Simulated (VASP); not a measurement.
Wanted: the native input for a VASP 6.6.1 run.

```yaml
Task: single point
Functional: r2SCAN
Dispersion: D4
Potentials_or_basis: VASP PAW PBE potentials, release 64 (Pt, O, S)
Cutoff: 580 eV
k_mesh: 6 × 6 × 1
Occupations: gaussian, width 0.01 eV
Spin: no spin polarisation
Dipole_correction: yes
Further_INCAR_settings: ALGO = Normal; EDIFF = 1e-06; NBANDS = 18
```

The system is PtSO, a slab with vacuum.

```
Pt O S
1.0
     3.34191    0.00000    0.00000
    -1.67095    2.89418    0.00000
     0.00000    0.00000   29.50338
Pt O S
1 1 1
Direct
  0.33333 0.66667 0.30432
  0.66667 0.33333 0.34592
  0.66667 0.33333 0.26491
```

The input as run:

POSCAR

```
PtSO
1.0
    3.3419073799      0.0000000000      0.0000000000
   -1.6709536899      2.8941766881      0.0000000000
    0.0000000000      0.0000000000     29.5033824832
Pt O S
1 1 1
Direct
    0.3333333333      0.6666666667      0.3043151448
    0.6666666667      0.3333333333      0.3459197958
    0.6666666667      0.3333333333      0.2649143652
```

INCAR.step1

```
ALGO     = Normal         # electronic algorithm
DIPOL    = 0.5 0.5 0.305
EDIFF    = 1E-5           # SCF threshold, eV
ENCUT    = 580            # plane-wave cutoff, eV
GGA      = PE             # functional
GGA_COMPAT= F            
IDIPOL   = 3            
ISMEAR   = 0              # smearing method
LASPH    = T              # aspherical terms in the spheres
LCHARG   = F              # write CHGCAR
LDIPOL   = T            
LREAL    = F              # projectors in reciprocal space
LWAVE    = T              # write WAVECAR
NBANDS   = 18             # bands
NELM     = 120            # most SCF steps
NELMDL   = -8           
PREC     = Accurate       # precision mode
SIGMA    = 0.01           # smearing width, eV
```

INCAR.step2

```
ALGO     = Normal         # electronic algorithm
DIPOL    = 0.5 0.5 0.305
EDIFF    = 1E-6           # SCF threshold, eV
ENCUT    = 580            # plane-wave cutoff, eV
GGA_COMPAT= F            
IDIPOL   = 3            
ISIF     = 2              # what is computed and relaxed
ISMEAR   = 0              # smearing method
ISTART   = 1            
IVDW     = 13             # dispersion correction
LASPH    = T              # aspherical terms in the spheres
LCHARG   = F              # write CHGCAR
LDIPOL   = T            
LMIXTAU  = T            
LREAL    = F              # projectors in reciprocal space
LWAVE    = F              # write WAVECAR
METAGGA  = R2SCAN         # meta-GGA
NBANDS   = 18             # bands
NELM     = 120            # most SCF steps
PREC     = Accurate       # precision mode
SIGMA    = 0.01           # smearing width, eV
VDW_A1   = 0.51559235   
VDW_A2   = 5.77342911   
VDW_S6   = 1.0          
VDW_S8   = 0.6018749
```

KPOINTS

```
k-points
0
Gamma
  6 6 1
```

Potentials or basis: VASP PAW PBE potentials, release 64 (Pt, O, S).

Launch:

```console
$ cat potpaw_PBE.64/Pt/POTCAR potpaw_PBE.64/O/POTCAR potpaw_PBE.64/S/POTCAR > POTCAR
$ cp INCAR.step1 INCAR
$ mpirun -np 1 vasp_std > vasp.out
$ cp INCAR.step2 INCAR
$ mpirun -np 1 vasp_std > vasp.out
```

Results of the run:

| Property | Result |
| --- | --- |
| Largest force | 0.032 eV/Å |
| Band gap on the k mesh | 0.68 eV (least direct gap 0.93 eV) |
| Dispersion energy per atom | -0.073 eV |

Caveat: the PAW data sets were made with another functional, which shifts forces and pressure a little; spin-orbit coupling is left out, which moves the levels of the heavy elements.

Wall time 7.7 min on 1 thread of Intel(R) Xeon(R) Processor (Emerald Rapids), with other jobs on the host, peak memory 0.51 GiB.
